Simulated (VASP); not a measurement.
The system is SbRu.

```
CELL_PARAMETERS angstrom
0.00000 2.69232 2.69232
2.69232 0.00000 2.69232
2.69232 2.69232 0.00000
ATOMIC_POSITIONS crystal
Ru 0.50000 0.50000 0.50000
Sb 0.00000 0.00000 0.00000
```

Base run:

```yaml
Program: VASP 6.6.1
Functional: LDA
Potentials_or_basis: VASP PAW LDA potentials, release 64 (Ru_pv, Sb)
Cutoff: 500 eV
k_mesh: 12 × 12 × 12
Occupations: gaussian, width 0.05 eV
Spin: no spin polarisation
```

Its results: band gap on the k mesh zero (an odd number of electrons rules out a gap without spin polarisation); pressure -8.5 GPa.

Q: The run is repeated on the same cell with these changes: functional from LDA to PBEsol; potentials or basis from VASP PAW LDA potentials, release 64 (Ru_pv, Sb) to VASP PAW PBE potentials, release 64 (Ru_pv, Sb). What comes out?

A: Band gap on the k mesh zero (an odd number of electrons rules out a gap without spin polarisation); pressure -5.7 GPa.

Caveats: the cell stands under tension; spin-orbit coupling is left out, which moves the levels of the heavy elements; an odd number of electrons without spin polarisation forces a metal; a magnetic or distorted state may lie lower; the PAW data sets were made with another functional, which shifts forces and pressure a little (at least some runs).

Wall times with 2 atoms in the input: PBEsol single point, 14 s on one MPI rank of Intel Xeon 8481C; LDA single point, 30 s on one MPI rank of Intel Xeon Platinum 8259CL (Skylake/Cascade Lake). Launch command: `mpirun -np 1 vasp_std > vasp.out`. Each time covers all that its run computed. The hosts were shared with other jobs, which can slow a run.
